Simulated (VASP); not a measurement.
Write the native input for VASP 6.6.1 that does the following.

```yaml
Task: single point
Functional: revPBE
Potentials_or_basis: VASP PAW PBE potentials, release 64 (Co, N, C, S)
Cutoff: 520 eV
k_mesh: 5 × 4 × 3, shifted
Occupations: fermi-dirac, width 0.0868 eV
Spin: no spin polarisation
Dipole_correction: no
k_mesh_for_the_DOS: 8 × 6 × 5
Occupations_for_the_DOS: tetrahedron
Further_INCAR_settings: ALGO = Normal; EDIFF = 1e-06
```

CoC2S2N2:

```
CELL_PARAMETERS angstrom
0.00317 3.66917 -0.00426
5.24697 -1.83005 0.00320
1.71772 0.00825 -5.83664
ATOMIC_POSITIONS crystal
Co 0.01666 0.99908 0.02117
N 0.85814 0.73784 0.81237
N 0.12125 0.28517 0.17975
C 0.76318 0.52278 0.77542
C 0.27393 0.48505 0.22298
S 0.62482 0.24687 0.73648
S 0.34762 0.74113 0.26005
```

The input as run:

POSCAR

```
CoC2S2N2
1.0
    0.0031710000      3.6691740000     -0.0042600000
    5.2469650000     -1.8300510000      0.0032040000
    1.7177160000      0.0082510000     -5.8366410000
Co N C S
1 2 2 2
Direct
    0.0166570000      0.9990810000      0.0211660000
    0.8581380000      0.7378350000      0.8123690000
    0.1212540000      0.2851680000      0.1797480000
    0.7631750000      0.5227770000      0.7754170000
    0.2739300000      0.4850530000      0.2229820000
    0.6248250000      0.2468660000      0.7364790000
    0.3476220000      0.7411290000      0.2600500000
```

INCAR.step1

```
SYSTEM = CoC2S2N2
  PREC = Accurate
  ENCUT = 520
  EDIFF = 1E-6
  ISMEAR = -1
  SIGMA = 0.0868
  LREAL = .False.
  LASPH = .True.
  NELM = 120
  ALGO = Normal
  ISIF = 2
  LWAVE = .False.
  LCHARG = .True.
  LMAXMIX = 4
  GGA = RE
  NBANDS = 28
  GGA_COMPAT = .False.
  NEDOS = 2001
  LORBIT = 11
```

KPOINTS.step1

```
Automatic mesh
0
Gamma
  5 4 3
  0 0.5 0
```

INCAR.step2

```
SYSTEM = CoC2S2N2
  PREC = Accurate
  ENCUT = 520
  EDIFF = 1E-6
  ISMEAR = -5
  SIGMA = 0.0868
  LREAL = .False.
  LASPH = .True.
  NELM = 120
  ALGO = Normal
  ISIF = 2
  LWAVE = .False.
  LCHARG = .False.
  LMAXMIX = 4
  GGA = RE
  LORBIT = 11
  NEDOS = 2001
  ICHARG = 11
  GGA_COMPAT = .False.
```

KPOINTS.step2

```
Automatic mesh
0
Gamma
  8 6 5
  0 0 0
```

Potentials or basis: VASP PAW PBE potentials, release 64 (Co, N, C, S).

Run with:

```bash
$ cat potpaw_PBE.64/Co/POTCAR potpaw_PBE.64/N/POTCAR potpaw_PBE.64/C/POTCAR potpaw_PBE.64/S/POTCAR > POTCAR
$ cp INCAR.step1 INCAR
$ cp KPOINTS.step1 KPOINTS
$ mpirun -np 1 vasp_std > vasp.out
$ cp INCAR.step2 INCAR
$ cp KPOINTS.step2 KPOINTS
$ mpirun -np 1 vasp_std > vasp.out
```

Results of the run:

```
Valence electrons inside the program's atomic spheres : Co 7.91; N 3.80, 3.88; C 2.69, 2.90; S 3.80, 3.92
```

Caveat: the k points lie up to 0.36 Å⁻¹ apart; an odd number of electrons without spin polarisation forces a metal; a magnetic or distorted state may lie lower; the run has no spin polarisation.

Wall time 4.3 min on 1 thread of Intel Xeon 8481C, with other jobs on the host, peak memory 0.45 GiB.
